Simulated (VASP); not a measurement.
Set up this calculation in VASP 6.6.1, as the native input.

| Property | Result |
| --- | --- |
| Task | single point |
| Functional | PBEsol |
| Potentials or basis | VASP PAW PBE potentials, release 64 (H, Si, C) |
| Cutoff | 520 eV |
| k mesh | 2 × 1 × 1 |
| Occupations | fermi-dirac, width 0.02 eV |
| Spin | collinear spin |
| Dipole correction | no |
| Further INCAR settings | LREAL = Auto; ALGO = Normal; EDIFF = 1e-06; NBANDS = 128 |

The structure of Si40H16C lies in POSCAR:

```
Si40H16C
1.0
    7.6791800000      0.0000000000      0.0000000000
    0.0000000000     15.3583590000      0.0000000000
    0.0000000000      0.0000000000     19.2555000000
H Si C
16 40 1
Direct
    0.4093920000      0.0000000000      0.0519332000
    0.0906080000      0.0000000000      0.0519332000
    0.9093920000      0.0000000000      0.0519332000
    0.5906080000      0.0000000000      0.0519332000
    0.4093920000      0.2500000000      0.0519332000
    0.0906080000      0.2500000000      0.0519332000
    0.9093920000      0.2500000000      0.0519332000
    0.5906080000      0.2500000000      0.0519332000
    0.4093920000      0.5000000000      0.0519332000
    0.0906080000      0.5000000000      0.0519332000
    0.9093920000      0.5000000000      0.0519332000
    0.5906080000      0.5000000000      0.0519332000
    0.4093920000      0.7500000000      0.0519332000
    0.0906080000      0.7500000000      0.0519332000
    0.9093920000      0.7500000000      0.0519332000
    0.5906080000      0.7500000000      0.0519332000
    0.2500000000      0.0000000000      0.0968814000
    0.7500000000      0.0000000000      0.0968814000
    0.2500000000      0.2500000000      0.0968814000
    0.7500000000      0.2500000000      0.0968814000
    0.2500000000      0.5000000000      0.0968814000
    0.7500000000      0.5000000000      0.0968814000
    0.2500000000      0.7500000000      0.0968814000
    0.7500000000      0.7500000000      0.0968814000
    0.2496210600      0.1252439941      0.1636135192
    0.7495630479      0.1252704647      0.1635827302
    0.2490513744      0.3750558471      0.1694521623
    0.7474197774      0.3739969627      0.1677029981
    0.2525555655      0.6251015250      0.1639479212
    0.7510296793      0.6248228016      0.1650757719
    0.2506647768      0.8748132240      0.1694168150
    0.7472319575      0.8752982766      0.1683348812
   -0.0005316320      0.1221225976      0.2309905750
    0.4995922473      0.1214964156      0.2311285354
   -0.0045266072      0.3752861022      0.2395089446
    0.5010007064      0.3768882116      0.2412259610
    0.0048163525      0.6227641984      0.2332915590
    0.5000686437      0.6220581717      0.2340689737
   -0.0031329109      0.8792049887      0.2392235243
    0.5008170616      0.8757067439      0.2423249508
   -0.0012034312      0.0059977836      0.3089047019
    0.4999483157      0.0051861060      0.3092600788
   -0.0018229926      0.2461338325      0.3068365790
    0.5001362149      0.2460216248      0.3069388667
   -0.0090505163      0.5023643767      0.3086006236
    0.5264064412      0.5036412802      0.3120135001
   -0.0011090862      0.7502064813      0.3052386812
    0.5035825619      0.7452533886      0.3100341992
    0.2492397176      0.0326109698      0.3774070749
    0.7495360757      0.0316930296      0.3783044413
    0.2490400834      0.1733601989      0.3384830206
    0.7493104385      0.1721285196      0.3390117858
    0.2549513960      0.5327648620      0.3634191897
    0.7648922418      0.5354556853      0.3886863002
    0.2412624229      0.7067084008      0.3675280588
    0.7571229727      0.6771663377      0.3470332587
    0.1722313811      0.6166631603      0.4157496367
```

These files were run (other wordings do the same):

INCAR

```
PREC = Accurate
ENCUT = 520
EDIFF = 1E-6
ISMEAR = -1
SIGMA = 0.02
LREAL = Auto
LASPH = True
NELM = 150
ALGO = Normal
ISIF = 2
LWAVE = False
LCHARG = False
ISPIN = 2
MAGMOM = 0 0 0 0 0 0 0 0 0 0 0 0 0 0 0 0 0 0 0 0 0 0 0 0 0 0 0 0 0 0 0 0 0 0 0 0 0 0 0 0 0 0 0 0 0 0 0 0 0 0 0 0 0 0 0 0 1
LORBIT = 11
GGA = PS
NBANDS = 128
LUSENCCL = False
```

KPOINTS

```
Automatic mesh
0
Gamma
  2 1 1
```

Potentials or basis: VASP PAW PBE potentials, release 64 (H, Si, C).

Launch:

```bash
$ cat potpaw_PBE.64/H/POTCAR potpaw_PBE.64/Si/POTCAR potpaw_PBE.64/C/POTCAR > POTCAR
$ mpirun -np 1 vasp_std > vasp.out
```

It gave:

```json
{
 "Largest force": "0.521 eV/Å",
 "Band gap on the k mesh": "0.49 eV (least direct gap 0.56 eV)",
 "Net moment": "0.00 μB per cell",
 "Valence electrons inside the program's atomic spheres": "H 0.58, 0.57 (each value once); Si 1.75, 1.76, 1.74, 1.68, 1.69, 1.73, 1.72, 1.67, 1.66, 1.70, 1.64, 1.63 (each value once); C 2.35"
}
```

Caveat: there is no dipole correction, which matters where the two faces differ; the PAW data sets were made with another functional, which shifts forces and pressure a little.

It took 3.5 min on 1 × NVIDIA H100 80GB with 1 thread of Intel(R) Xeon(R) Platinum 8481C CPU @ 2.70GHz (Sapphire Rapids), on a shared host, peak memory 2.9 GiB.
